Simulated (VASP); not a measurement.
# NaAl3 (Cm) in VASP: single point with PBE

Aim: the single point of NaAl3 with PBE.

Program: VASP 6.6.1. These are calculated values, not measurements. Logs are shortened: lines on timing, memory, paths and dates and some standing lists are left out, and cuts for length are marked.

## (1) The cell of the first run

The structure is monoclinic, space group Cm (No. 8). Conventional cell: a = 6.235 Å, b = 6.342 Å, c = 5.010 Å, α = 90.00°, β = 127.31°, γ = 90.00°. Within 3.8 Å of Na (site symmetry m) lie 13 Al at 2.87 to 3.77 Å. Within 3.6 Å of Al (site symmetry 1) lie 8 Al at 2.74 to 3.34 Å and 4 Na at 2.87 to 3.11 Å. Al (site symmetry m) has 8 Al at 2.74 to 3.14 Å and 4 Na at 2.87 to 3.38 Å within 3.6 Å.

## (2) Single point, PBE (strained and its atoms moved)

INCAR reads:

```
  PREC = Accurate
  ENCUT = 520
  EDIFF = 1E-6
  ISMEAR = 0
  SIGMA = 0.1
  LREAL = F
  LASPH = T
  NELM = 100
  ALGO = Normal
  ISIF = 2
  LWAVE = F
  LCHARG = F
  GGA = PE
  NBANDS = 16
```

KPOINTS reads:

```
regular mesh
0
Gamma
  12 12 12
```

POSCAR reads:

```
NaAl3
1.0
   -2.2329434835      2.2329434835      4.0167600917
    2.1757081212     -2.1757081212      3.9538412357
    2.2709660745      2.2137307122     -3.9853006637
Na Al
1 3
Direct
    0.0059319614      0.0270131647      0.0000000000
    0.7244563257      0.2447499081      0.4731405202
    0.2513158055      0.7716093879      0.5268594798
    0.5182959074      0.4566275392      0.0000000000
```

Potentials or basis: VASP PAW PBE potentials, release 64 (Na_pv, Al).

On the command line:

```
$ cat potpaw_PBE.64/Na_pv/POTCAR potpaw_PBE.64/Al/POTCAR > POTCAR
$ mpirun -np 1 vasp_std > vasp.out
```

OUTCAR:

```text
PREC = Accurate
   ENCUT = 520
   EDIFF = 1E-6
   ISMEAR = 0
   LREAL = F
   LASPH = T
   NELM = 100
   ISIF = 2
   GGA = PE

 ion  position               nearest neighbor table
   1  0.006  0.027  0.000-   2 2.87   3 2.87   4 2.87   3 2.92   2 2.92   2 3.06   3 3.06
   2  0.724  0.245  0.473-   4 2.74   1 2.87   1 2.92   4 2.99   3 3.00   1 3.06   4 3.12   3 3.12
                             3 3.12   4 3.14   3 3.34
   3  0.251  0.772  0.527-   4 2.74   1 2.87   1 2.92   4 2.99   2 3.00   1 3.06   4 3.12   2 3.12
                             2 3.12   4 3.14   2 3.34
   4  0.518  0.457  0.000-   2 2.74   3 2.74   1 2.87   2 2.99   3 2.99   2 3.12   3 3.12   3 3.14
                             2 3.14

  LATTYP: Found a base centered monoclinic cell.
 ALAT       =     6.2350923590
 B/A-ratio  =     1.0171972849
 C/A-ratio  =     0.8035193217
 COS(beta)  =    -0.6061577442

  Lattice vectors:

 A1 = (   4.4466741957,   0.0380225910,  -0.0314594280)
 A2 = (  -0.0380225910,  -4.4466741957,  -0.0314594280)
 A3 = (  -2.1757081212,   2.1757081212,  -3.9538412357)

Analysis of symmetry for initial positions (statically):
=====================================================================
 Subroutine PRICEL returns:
 Original cell was already a primitive cell.

 Routine SETGRP: Setting up the symmetry group for a
 base centered monoclinic supercell.

 Subroutine GETGRP returns: Found  2 space group operations
 (whereof  2 operations were pure point group operations)
 out of a pool of  4 trial point group operations.

The static configuration has the point symmetry C_1h.

Analysis of symmetry for dynamics (positions and initial velocities):
=====================================================================
 Subroutine PRICEL returns:
 Original cell was already a primitive cell.

 Routine SETGRP: Setting up the symmetry group for a
 base centered monoclinic supercell.

 Subroutine GETGRP returns: Found  2 space group operations
 (whereof  2 operations were pure point group operations)
 out of a pool of  4 trial point group operations.

The dynamic configuration has the point symmetry C_1h.

 Subroutine INISYM returns: Found  2 space group operations
 (whereof  2 operations are pure point group operations),
 and found     1 'primitive' translations

----------------------------------------------------------------------------------------

                                     Primitive cell

  volume of cell :      78.7872

  direct lattice vectors                    reciprocal lattice vectors
    -2.232943484  2.232943484  4.016760092    -0.001039367  0.224019882  0.123844941
     2.175708121 -2.175708121  3.953841236     0.225810605 -0.002830090  0.127102874
     2.270966074  2.213730712 -3.985300664     0.222980515  0.222980515  0.000000000

  length of vectors
     5.109445649  5.010017183  5.093182891     0.255975697  0.259140077  0.315342069

  position of ions in fractional coordinates (direct lattice)
     0.005931961  0.027013165  0.000000000
     0.724456326  0.244749908  0.473140520
     0.251315805  0.771609388  0.526859480
     0.518295907  0.456627539  0.000000000

  ion indices of the primitive-cell ions
   primitive index   ion index
                 1           1
                 2           2
                 3           3
                 4           4

----------------------------------------------------------------------------------------

 KPOINTS: regular mesh

Automatic generation of k-mesh.
 Grid dimensions read from file:
 generate k-points for:   12   12   12

 Generating k-lattice:

  Cartesian coordinates                     Fractional coordinates (reciprocal lattice)
    -0.000086614  0.018668323  0.010320412     0.083333333 -0.000000000  0.000000000
     0.018817550 -0.000235841  0.010591906     0.000000000  0.083333333  0.000000000
     0.018581710  0.018581710  0.000000000     0.000000000  0.000000000  0.083333333

  Length of vectors
     0.021331308  0.021595006  0.026278506

  Shift w.r.t. Gamma in fractional coordinates (k-lattice)
     0.000000000  0.000000000  0.000000000

 Subroutine IBZKPT returns following result:
 ===========================================

 Found    476 irreducible k-points:

 Following reciprocal coordinates:
            Coordinates               Weight
  0.000000  0.000000  0.000000      1.000000
  0.083333  0.000000 -0.000000      4.000000
  0.166667 -0.000000  0.000000      4.000000
  0.250000  0.000000 -0.000000      4.000000
  0.333333  0.000000 -0.000000      4.000000
  0.416667  0.000000  0.000000      4.000000
[... 16 lines left out ...]
  0.250000  0.166667 -0.000000      4.000000
  0.333333  0.166667  0.000000      4.000000
 [... further k-points ...]
   k-points           NKPTS =    476   k-points in BZ     NKDIM =    476   number of bands    NBANDS=     16
   number of dos      NEDOS =    301   number of ions     NIONS =      4
   total plane-waves  NPLWV =  64000
   dimension x,y,z NGX =    40 NGY =   40 NGZ =   40
   dimension x,y,z NGXF=    80 NGYF=   80 NGZF=   80
   ions per type =               1   3
   NGX,Y,Z   is equivalent  to a cutoff of  13.01, 13.27, 13.06 a.u.
   NGXF,Y,Z  is equivalent  to a cutoff of  26.03, 26.55, 26.11 a.u.
 SYSTEM =  unknown system
   PREC   = accura    normal or accurate (medium, high low for compatibility)
   ISTART =      0    job   : 0-new  1-cont  2-samecut
   ICHARG =      2    charge: 1-file 2-atom 10-const
   ISPIN  =      1    spin polarized calculation?
   LNONCOLLINEAR =      F non collinear calculations
   LSORBIT =      F    spin-orbit coupling
   LASPH  =      T    aspherical Exc in radial PAW
   ENCUT  =  520.0 eV  38.22 Ry    6.18 a.u.   9.50  9.32  9.47*2*pi/ulx,y,z
   NELM   =    100;   NELMIN=  2; NELMDL= -5     # of ELM steps
   EDIFF  = 0.1E-05   stopping-criterion for ELM
   LREAL  =      F    real-space projection
[... 7 lines left out ...]
   TEBEG  =    0.0;   TEEND  =   0.0 temperature during run
   PSTRESS=    0.0 pullay stress
   NELECT =      16.0000    total number of electrons
   NUPDOWN=      -1.0000    fix difference up-down
   EMIN   =  10.00;   EMAX   =-10.00  energy-range for DOS
   EFERMI =   0.00;   METHOD = LEGACY
   ISMEAR =     0;   SIGMA  =   0.10  broadening in eV -4-tet -1-fermi 0-gaus
   EFERMI_NEDOS =   21; number of points for ismear=-14 and -15
   IALGO  =     38    algorithm
   IMIX   =      4    mixing-type and parameters
     AMIX     =   0.40;   BMIX     =  1.00
     AMIX_MAG =   1.60;   BMIX_MAG =  1.00
  volume/ion in A,a.u.               =      19.70       132.92
  Fermi-wavevector in a.u.,A,eV,Ry     =   0.962269  1.818424 12.598464  0.925961
  Thomas-Fermi vector in A             =   2.091713
   LORBIT       =      0    0 simple, 1 ext, 2 COOP (PROOUT), +10 PAW based schemes
   GGA     = PE    functional components
   LHFCALC =     F    Hartree Fock is set to
   AEXX    =    0.0000 exact exchange contribution
   IVDW    =     0    specifies the selected vdW correction
   LEPSILON=     F    determine dielectric tensor
   LRPA    =     F    only Hartree local field effects (RPA)
 non-spin polarized calculation
 Gauss-broadening in eV      SIGMA  =   0.10
  energy-cutoff  :      520.00
  volume of cell :       78.79
 maximum number of plane-waves:      2148
 NGX is ok and might be reduce to    40
   NGX = 19   NGY = 19   NGZ = 19

 number of electron      16.0000004 magnetization

 Free energy of the ion-electron system (eV)
  ---------------------------------------------------
  ext. energy  EPLUGINS =         0.00000000
  ---------------------------------------------------
  free energy    TOTEN  =       -11.61262839 eV

  energy without entropy =      -11.60483232  energy(sigma->0) =      -11.60873036

 E-fermi :   5.1648     XC(G=0):  -9.2907

 val. band max:        5.1639777750   @ k =  -0.1667   0.1667   0.2500
 cond. band min:       5.1658729114   @ k =  -0.1667   0.4167   0.0000
 fundamental gap:      0.0018951365
 Fermi energy:         5.1647867480

 k-point     1 :       0.0000    0.0000    0.0000
  band No.  band energies     occupation
      1     -18.8628      2.00000
      2     -18.8435      2.00000
      3     -18.8365      2.00000
      4      -3.8242      2.00000
      5       4.0279      2.00000
      6       4.6737      2.00000
[... 8 lines left out ...]
     15      10.4462      0.00000
     16      10.4951      0.00000

 k-point     2 :       0.0833    0.0000   -0.0000
  band No.  band energies     occupation
      1     -18.8629      2.00000
      2     -18.8436      2.00000
      3     -18.8367      2.00000
      4      -3.7588      2.00000
      5       3.5654      2.00000
      6       4.2014      2.00000
[... 8 lines left out ...]
     15       9.6265      0.00000
     16      10.6590      0.00000

 k-point     3 :       0.1667   -0.0000    0.0000
  band No.  band energies     occupation
      1     -18.8633      2.00000
      2     -18.8440      2.00000
      3     -18.8372      2.00000
      4      -3.5639      2.00000
      5       2.5268      2.00000
      6       3.7977      2.00000
[... 8 lines left out ...]
     15       9.6526      0.00000
     16      10.9135      0.00000

 k-point     4 :       0.2500    0.0000   -0.0000
  band No.  band energies     occupation
      1     -18.8639      2.00000
      2     -18.8446      2.00000
      3     -18.8377      2.00000
      4      -3.2438      2.00000
      5       1.4485      2.00000
      6       3.4942      2.00000
[... 8 lines left out ...]
     15       9.9651      0.00000
     16      11.9132      0.00000
[... 324 lines left out ...]
 k-point    22 :       0.1667    0.1667   -0.0000
  band No.  band energies     occupation
      1     -18.8637      2.00000
      2     -18.8447      2.00000
      3     -18.8381      2.00000
      4      -3.1789      2.00000
      5       1.8642      2.00000
      6       2.5086      2.00000
[... 8 lines left out ...]
     15      11.2425      0.00000
     16      11.6363      0.00000

 k-point    23 :       0.2500    0.1667   -0.0000
  band No.  band energies     occupation
      1     -18.8642      2.00000
      2     -18.8451      2.00000
      3     -18.8387      2.00000
      4      -2.8076      2.00000
      5       1.1142      2.00000
      6       2.1304      2.00000
[... 8 lines left out ...]
     15      10.9329      0.00000
     16      11.7366      0.00000

 k-point    24 :       0.3333    0.1667    0.0000
  band No.  band energies     occupation
      1     -18.8646      2.00000
      2     -18.8457      2.00000
      3     -18.8392      2.00000
      4      -2.3345      2.00000
      5       0.2351      2.00000
      6       2.0438      2.00000
[... 8 lines left out ...]
     15      10.9503      0.00000
     16      12.4143      0.00000

 [... further k-points ...]
[... 5 lines left out ...]
  --------------------------------------------------------------------------------------
  -------------------------------------------------------------------------------------
  Total       -0.4100640     -0.4100640      0.2678306     -0.1468053     -0.0749045      0.0749045
  in kB       -8.3388625     -8.3388625      5.4464736     -2.9853610     -1.5232218      1.5232218
  external PRESSURE =      -3.7437504 kB  Pullay stress =       0.0000000 kB

 VOLUME and BASIS-vectors are now :
 -----------------------------------------------------------------------------
  energy-cutoff  :      520.00
  volume of cell :       78.79
      direct lattice vectors                 reciprocal lattice vectors
    -2.232943484  2.232943484  4.016760092    -0.001039367  0.224019882  0.123844941
     2.175708121 -2.175708121  3.953841236     0.225810605 -0.002830090  0.127102874
     2.270966074  2.213730712 -3.985300664     0.222980515  0.222980515  0.000000000

 POSITION                                       TOTAL-FORCE (eV/Angst)
 -----------------------------------------------------------------------------------
      0.04553     -0.04553      0.13063        -0.244341      0.244341     -0.530904
     -0.01068      2.13257      1.99206        -0.003740      0.381137      0.084113
      2.31410      0.04870      1.96060        -0.381137      0.003740      0.084113
     -0.16384      0.16384      3.88730         0.629218     -0.629218      0.362677
 -----------------------------------------------------------------------------------
    total drift:                               -0.000269      0.000272     -0.000414

  FREE ENERGIE OF THE ION-ELECTRON SYSTEM (eV)
  ---------------------------------------------------
  free  energy   TOTEN  =       -11.6126283899 eV

  energy  without entropy=      -11.6048323214  energy(sigma->0) =      -11.60873036
```

Run time: 5.5 min. Hardware: 1 thread of AMD EPYC 9R45 (Zen 5), shared host; peak memory 0.58 GiB.

What came out:

* Free energy: -11.6126 eV
* Pressure: -0.4 GPa
* Largest force: 0.961 eV/Å
* Band gap on the k mesh: zero (bands 8 and 9 overlap by 2.49 eV)

Forces on the atoms (eV/Å):
```
Na  -0.244  0.244 -0.531
Al  -0.004  0.381  0.084
Al  -0.381  0.004  0.084
Al   0.629 -0.629  0.363
```

Caveat: the cell differs from its parent crystal (strained and its atoms moved).
